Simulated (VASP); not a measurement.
Here is a VASP 6.6.1 calculation.

The input INCAR:

```
SYSTEM = S
PREC = Accurate
ENCUT = 520
EDIFF = 1E-6
ISMEAR = 0
SIGMA = 0.02
LREAL = .False.
LASPH = .True.
NELM = 100
ALGO = Normal
ISIF = 2
LWAVE = .False.
LCHARG = .False.
GGA = PE
IVDW = 12
NBANDS = 27
```

File KPOINTS:

```
Automatic mesh
0
Gamma
  9 9 9
  0 0 0
```

The input POSCAR:

```
S
1.0
    5.3892823069      3.1115035907      1.4741529384
   -5.3892823069      3.1115035907      1.4741529384
    0.0000000000     -6.2230071813      1.4741529385
S
6
Direct
    0.2511768084      0.1426883893      0.9099319786
    0.9099319786      0.2511768084      0.1426883893
    0.1426883893      0.9099319786      0.2511768084
    0.7488231916      0.8573116107      0.0900680214
    0.0900680214      0.7488231916      0.8573116107
    0.8573116107      0.0900680214      0.7488231916
```

Potentials or basis: VASP PAW PBE potentials, release 64 (S).

Command:

```bash
$ cat potpaw_PBE.64/S/POTCAR > POTCAR
$ mpirun -np 1 vasp_std > vasp.out
```

Q: What does it give for the band gap on the k mesh?

A: 2.09 eV (least direct gap 2.17 eV).

Q: What does it give for the dispersion energy per atom?

A: -0.236 eV.

Forces on the atoms (eV/Å):
```
S   -0.034 -0.092 -0.082
S    0.096  0.016 -0.082
S   -0.062  0.075 -0.082
S    0.034  0.092  0.082
S   -0.096 -0.016  0.082
S    0.062 -0.075  0.082
```

A k mesh can miss the band edges.

Run time: the PBE+D3(BJ) single point behind this (6 atoms in its input) needed 3.5 min (wall time) on one MPI rank of Intel Xeon 6975P-C (Granite Rapids). The host was shared with other jobs, which can slow a run.
